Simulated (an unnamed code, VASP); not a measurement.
**One calculation of Sc2GaS, two programs**

INCAR

```
PREC = Accurate ; ENCUT = 600
EDIFF = 1E-6 ; ISMEAR = 0
SIGMA = 0.1 ; LREAL = False
LASPH = True ; NELM = 60
ALGO = Normal ; ISIF = 3
LWAVE = False ; LCHARG = False
GGA = PE ; IBRION = 2
NSW = 90 ; EDIFFG = -0.04
```

File KPOINTS:

```
regular mesh
0
Gamma
  6 6 4
```

File POSCAR:

```
Sc2GaS
1.0
    4.6338607700      0.0000000000      0.0000000000
   -2.3169303800      4.0130411400      0.0000000000
    0.0000000000      0.0000000000      4.8252871400
Sc Ga S
2 1 1
Direct
    0.3333333300      0.6666666700      0.0000000000
    0.6666666700      0.3333333300      0.0000000000
    0.0000000000      0.0000000000      0.0000000000
    0.0000000000      0.0000000000      0.5000000000
```

Input for the unnamed code:

```yaml
crystal:
  lattice:
    - [4.63386077, 0.0, 0.0]
    - [-2.31693038, 4.01304114, 0.0]
    - [0.0, 0.0, 4.82528714]
  atoms:
    - { symbol: Sc, position: [0.33333333, 0.66666667, 0.0] }
    - { symbol: Sc, position: [0.66666667, 0.33333333, 0.0] }
    - { symbol: Ga, position: [0.0, 0.0, 0.0] }
    - { symbol: S, position: [0.0, 0.0, 0.5] }
basis:
  ecutwfc: 420
kpoints:
  mp_grid: { grid: [6, 6, 4] }
hamiltonian:
  xc: pbe
scf:
  occupations: { method: gaussian, width: 0.1 }
  lower_state_search: "off"
output:
  forces: true
  stress: true
  eigenvalues: true
relax:
  adjacent_minimum: "off"
  f_tol: 0.04
  max_steps: 70
  cell: { stress_tol: 0.4 }
```

Alike in both runs: task relaxation of cell and atoms; functional PBE; k mesh 6 × 6 × 4; occupations gaussian, width 0.1 eV; no spin polarisation.

|  | VASP | unnamed code |
| --- | --- | --- |
| version | VASP 6.6.1 | unnamed code |
| potentials or method | VASP PAW PBE potentials, release 64 (Sc_sv, Ga_d, S), cutoff 600 eV | scalar-relativistic, plane waves, PAW |
| valence electrons in the cell | 41 | 41 |

|  | VASP | unnamed code | unnamed code less VASP |
| --- | --- | --- | --- |
| gap on the k mesh at the Fermi level, each at its own relaxed structure (eV) | none | none | - |
| relaxed volume (Å³/atom) | 26.92 | 26.81 | -0.112 |
| relaxed length of the cell vector where the two differ most in proportion (Å) | 4.984 | 4.972 | -0.0115 |

A gap of «none» marks a metal or a gap that the smearing closes.

Noted on VASP's run: the volume moved by over 15 %.

Run times:

- unnamed code: 31 s of wall time on 1 thread of an Intel Xeon Platinum 8175M (Skylake/Cascade Lake), started by `dft run input.yaml --threads 1 --pin off --max-ram 2560MiB --backend cpu --events-out ev --progress --plain --runs-dir out`.

Each run was timed once on a host shared with other jobs, which can slow it. The unnamed code's time covers its whole relaxation, of 5 steps. The unnamed code was a development build. These times show the scale of the cost.
